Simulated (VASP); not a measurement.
Wanted: the native input for a VASP 6.6.1 run.

```
Task                   : single point
Functional             : PBEsol
Potentials or basis    : VASP PAW PBE potentials, release 64 (Ti_sv)
Cutoff                 : 500 eV
k mesh                 : 18 × 18 × 10
Occupations            : methfessel-paxton, width 0.1 eV
Spin                   : no spin polarisation
Dipole correction      : no
Further INCAR settings : ALGO = Normal; EDIFF = 1e-06; NBANDS = 19
```

The structure of Ti lies in POSCAR:

```
Ti
1.0
    2.9390512759      0.0000000000      0.0000000000
   -1.4695256379      2.5452930679      0.0000000000
    0.0000000000      0.0000000000      4.6493578831
Ti
2
Direct
    0.3333333333      0.6666666667      0.2500000000
    0.6666666667      0.3333333333      0.7500000000
```

These files were run (other wordings do the same):

INCAR

```
  PREC = Accurate
  ENCUT = 500
  EDIFF = 1E-6
  ISMEAR = 1
  SIGMA = 0.1
  LREAL = F
  LASPH = T
  NELM = 120
  ALGO = Normal
  ISIF = 2
  LWAVE = F
  LCHARG = F
  GGA = PS
  NBANDS = 19
  GGA_COMPAT = F
```

KPOINTS

```
Automatic mesh
0
Gamma
  18 18 10
```

Potentials or basis: VASP PAW PBE potentials, release 64 (Ti_sv).

The run is started by

```bash
$ cat potpaw_PBE.64/Ti_sv/POTCAR > POTCAR
$ mpirun -np 1 vasp_std > vasp.out
```

It gave:

| Quantity | Value |
| --- | --- |
| Pressure | -4.6 GPa |
| Band gap on the k mesh | zero (bands 12 and 13 overlap by 1.10 eV) |

Caveat: the cell stands under tension; the PAW data sets were made with another functional, which shifts forces and pressure a little.

It took 2.5 min on 1 thread of Intel(R) Xeon(R) Processor (Emerald Rapids), on a shared host, peak memory 0.24 GiB.
